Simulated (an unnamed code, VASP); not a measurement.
One calculation of B2O, two programs

```
B O
1.0
     2.61472    0.00000    0.00000
    -1.30736    2.26441    0.00000
     0.00000    0.00000    9.17268
B O
4 2
Direct
  0.00000 0.00000 0.40990
  0.00000 0.00000 0.59010
  0.66667 0.33333 0.02935
  0.33333 0.66667 0.97065
  0.66667 0.33333 0.35258
  0.33333 0.66667 0.64742
```

Alike in both runs: task single point; functional PBE; dispersion D3(BJ); k mesh 21 × 21 × 6; occupations gaussian, width 0.15 eV; no spin polarisation.

```csv
,VASP,unnamed code
version,VASP 6.6.1,unnamed code
potentials or method,"VASP PAW PBE potentials, release 64 (B, O)","scalar-relativistic, plane waves, PAW"
plane-wave cutoff (eV),520,520
valence electrons in the cell,24,24
```

The unnamed code gave:

| Item | Value |
| --- | --- |
| gap on the k mesh at the Fermi level (eV) | none |
| pressure (GPa) | -4.5 |
| traceless stress, the component that is largest in VASP (GPa) | 12.50 |
| rms of the force components (eV/Å) | 0.465 |

Which values does VASP return?

gap on the k mesh at the Fermi level (eV): none; pressure (GPa): -4.3; traceless stress, the component that is largest in VASP (GPa): 12.14; rms of the force components (eV/Å): 0.468.

Atom by atom the forces differ by 0.009 eV/Å (rms over components). A gap of «none» marks a metal or a gap that the smearing closes.

How long it took:

- unnamed code: 9.1 s of wall time on 2 threads of an Arm Neoverse V1, started by `dft run input.yaml --threads 2 --pin off --max-ram 4096MiB --backend cpu --events-out ev --progress --plain --runs-dir out`.

Each time is that of a single run on a host shared with other jobs, which can slow it. A run may also have computed things that aren't shown. The unnamed code was a development build.
